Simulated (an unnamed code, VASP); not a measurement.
# Two plane-wave programs on Sb3Se

Contents of INCAR:

```
PREC = Accurate ; ENCUT = 520
EDIFF = 1E-6 ; ISMEAR = 0
SIGMA = 0.1 ; LREAL = F
LASPH = T ; NELM = 60
ALGO = Normal ; ISIF = 2
LWAVE = F ; LCHARG = F
GGA = PE ; NBANDS = 18
```

File KPOINTS:

```
regular mesh
0
Gamma
  4 4 4
```

Contents of POSCAR:

```
Sb3Se
1.0
    0.0000000000      4.2147431100      4.2147431100
    4.2147431100      0.0000000000      4.2147431100
    4.2147431100      4.2147431100      0.0000000000
Sb Se
3 1
Direct
    0.5000000000      0.5000000000      0.5000000000
    0.7500000000      0.7500000000      0.7500000000
    0.2500000000      0.2500000000      0.2500000000
    0.0000000000      0.0000000000      0.0000000000
```

Input for the unnamed code:

```yaml
crystal:
  lattice:
    - [0.0, 4.21474311, 4.21474311]
    - [4.21474311, 0.0, 4.21474311]
    - [4.21474311, 4.21474311, 0.0]
  atoms:
    - { symbol: Sb, position: [0.5, 0.5, 0.5] }
    - { symbol: Sb, position: [0.75, 0.75, 0.75] }
    - { symbol: Sb, position: [0.25, 0.25, 0.25] }
    - { symbol: Se, position: [0.0, 0.0, 0.0] }
basis:
  ecutwfc: 420
kpoints:
  mp_grid: { grid: [4, 4, 4] }
hamiltonian:
  xc: pbe
scf:
  occupations: { method: gaussian, width: 0.1 }
  lower_state_search: "off"
output:
  forces: true
  stress: true
  eigenvalues: true
```

Change from the starting cell: species swapped into the SmMg3 type (Fm-3m, No. 225).

Alike in both runs: task single point; functional PBE; k mesh 4 × 4 × 4; occupations gaussian, width 0.1 eV; no spin polarisation.

|  | VASP | unnamed code |
| --- | --- | --- |
| version | VASP 6.6.1 | unnamed code |
| potentials or method | VASP PAW PBE potentials, release 64 (Sb, Se) | scalar-relativistic, plane waves, PAW |
| plane-wave cutoff (eV) | 520 | 420 |
| valence electrons in the cell | 21 | 61 |

```csv
,VASP,unnamed code,unnamed code less VASP
gap on the k mesh at the Fermi level (eV),none,none,-
pressure (GPa),-10.3,-10.2,+0.05
```

A gap of «none» marks a metal or a gap that the smearing closes. The functional is the same, so the differences come from potentials, cutoffs and numerics. VASP's potentials hold 21 valence electrons a cell and the unnamed code's 61, so a difference there can come from the potentials and not from the codes.

Neither program's run includes spin-orbit coupling.

How long it took:

- unnamed code: 3.2 s of wall time on 1 thread of an Arm Neoverse V1, started by `dft run input.yaml --threads 1 --pin off --max-ram 2560MiB --backend cpu --events-out ev --progress --plain --runs-dir out`.

Each time is that of a single run on a host shared with other jobs, which can slow it. A time includes anything else that the run computed. The unnamed code was a development build.
